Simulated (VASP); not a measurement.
Write the native input for VASP 6.6.1 that does the following.

```
Task                   : single point
Functional             : PBE
Potentials or basis    : VASP PAW PBE potentials, release 64 (Hf_pv, Mg, O)
Cutoff                 : 520 eV
k mesh                 : 1 × 1 × 1
Occupations            : fermi-dirac, width 0.01 eV
Spin                   : no spin polarisation
Dipole correction      : no
Further INCAR settings : ALGO = Normal; EDIFF = 1e-06; NBANDS = 96
```

The structure of Hf6MgO16 (a cell with a defect) lies in POSCAR:

```
Hf6MgO16
1.0
    0.0000000000      5.0690718900      5.1011025500
    5.2936327600      0.0000000000      5.1011025500
    5.2936327600      5.0690718900      0.0000000000
Hf Mg O
6 1 16
Direct
    0.2376758778      0.0225947180      0.0061095777
    0.8087222323      1.0198169724      0.4436373984
    0.2181528064      0.0507463162      0.4825502172
    0.7564269674      0.5556913314     -0.0358974347
    0.2099618958      0.5517455904      0.4232411973
    0.8333603002      1.0048762198      0.9439605181
    0.3332691940      0.5046016306      0.9668504616
   -0.0334707018      0.2721608650      0.1340747199
    0.5242703664      0.9082379841      0.5608716713
    0.3663490864      0.3702171683      0.6806534252
    0.9609777620      0.8896558819      0.1936973200
    0.2036377963      0.3617744791      0.3043334962
    0.5450308093      0.9421220024      0.7339589428
    0.3952734773      0.6741439568      0.0843786272
    0.8776808503      0.1162450609      0.6073750265
    0.1809757996      0.8675624228      0.3792756748
    0.6685069765      0.3377511706      0.9575366423
    0.4827359558      0.0339701825      0.0940840348
    0.9057869156      0.6464122261      0.6359748052
    0.1248858269      0.1133528653      0.7623491734
    0.6385968892      0.7916258771      0.1541446792
    0.0535217487      0.7071655659      0.8856341961
    0.5262248151      0.3382010530      0.4603662431
```

The input as run:

INCAR

```
SYSTEM = Hf6MgO16
PREC = Accurate
ENCUT = 520
EDIFF = 1E-6
ISMEAR = -1
SIGMA = 0.01
LREAL = .False.
LASPH = .True.
NELM = 120
ALGO = Normal
ISIF = 2
LWAVE = .False.
LCHARG = .False.
GGA = PE
NBANDS = 96
GGA_COMPAT = .False.
```

KPOINTS

```
regular mesh
0
Gamma
  1 1 1
  0 0 0
```

Potentials or basis: VASP PAW PBE potentials, release 64 (Hf_pv, Mg, O).

Run with:

```console
$ cat potpaw_PBE.64/Hf_pv/POTCAR potpaw_PBE.64/Mg/POTCAR potpaw_PBE.64/O/POTCAR > POTCAR
$ mpirun -np 1 vasp_gam > vasp.out
```

Results of the run:

```json
{
  "Pressure": "4.2 GPa",
  "Largest force": "0.252 eV/Å"
}
```

Caveat: the k points lie up to 1.06 Å⁻¹ apart, too coarse for converged energies, forces and pressures.

Wall time 71 s on 1 thread of Intel(R) Xeon(R) Platinum 8259CL CPU @ 2.50GHz (Skylake/Cascade Lake), with other jobs on the host, peak memory 0.39 GiB.
